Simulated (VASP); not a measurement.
Here is a VASP 6.6.1 calculation.

Contents of INCAR:

```
SYSTEM = Ba
  PREC = Accurate
  ENCUT = 520
  EDIFF = 1E-6
  ISMEAR = -1
  SIGMA = 0.1
  LREAL = .False.
  LASPH = .True.
  NELM = 100
  ALGO = Normal
  ISIF = 2
  LWAVE = .False.
  LCHARG = .False.
  GGA = RE
  NBANDS = 17
```

Contents of KPOINTS:

```
regular mesh
0
Gamma
  9 9 5
  0 0 0
```

POSCAR

```
Ba
1.0
    4.5054833633      0.0000000000      0.0000000000
   -2.2527416817      3.9018630490      0.0000000000
    0.0000000000      0.0000000000      7.3914927950
Ba
2
Direct
    0.3333333333      0.6666666667      0.2500000000
    0.6666666667      0.3333333333      0.7500000000
```

Potentials or basis: VASP PAW PBE potentials, release 64 (Ba_sv).

Run with:

```sh
$ cat potpaw_PBE.64/Ba_sv/POTCAR > POTCAR
$ mpirun -np 1 vasp_std > vasp.out
```

(1) What does it give for the pressure?

(2) What does it give for the band gap on the k mesh?

## Answers

(1) 0.4 GPa.

(2) zero (bands 10 and 11 overlap by 0.30 eV).

Caveat: the PAW data sets were made with another functional, which shifts forces and pressure a little; spin-orbit coupling is left out, which moves the levels of the heavy elements.

A run of the revPBE single point behind this (2 atoms in its input) took 55 s (wall time) on one MPI rank of Intel Xeon Platinum 8488C (Sapphire Rapids). The host was shared with other jobs.
